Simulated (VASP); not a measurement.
## BN: vibrations by perturbation theory with LDA

BN:

```
B N
1.0
     0.00000    1.77826    1.77826
     1.77826    0.00000    1.77826
     1.77826    1.77826    0.00000
B N
1 1
Cartesian
  0.0000 0.0000 0.0000
  0.8891 0.8891 0.8891
```

* Program: VASP 6.6.1
* Task: vibrations by perturbation theory
* Functional: LDA
* Potentials or basis: VASP PAW LDA potentials, release 64 (B, N)
* Cutoff: 600 eV
* k mesh: 12 × 12 × 12
* Occupations: gaussian, width 0.01 eV
* Spin: no spin polarisation
* Dipole correction: no
* Further INCAR settings: ALGO = Normal; EDIFF = 1e-08; NBANDS = 11; IBRION = 8; NSW = 1

```
Electronic dielectric tensor (diagonal)                 : 4.55
Born charges (mean of the diagonal)                     : B +1.86; N -1.86 e
Highest phonon frequency at Γ, LO-TO splitting left out : 1097 cm⁻¹
```

Phonon frequencies in cm⁻¹ (negative: imaginary):
| q point | frequencies |
| --- | --- |
| (0.000, 0.000, 0.000) | 0 0 0 1097 1097 1097 |

Electronic dielectric tensor:
```
4.55 0.00 0.00
0.00 4.55 0.00
0.00 0.00 4.55
```

Born effective charge tensors (e):
atom 1, B
```
1.86 0.00 0.00
0.00 1.86 0.00
0.00 0.00 1.86
```
atom 2, N
```
-1.86  0.00  0.00
 0.00 -1.86  0.00
 0.00  0.00 -1.86
```

It took 3.3 min on 1 thread of Intel Xeon 8481C, with other jobs on the host, peak memory 0.21 GiB.

Caveat: the cell stands under pressure or tension, which shifts response properties.
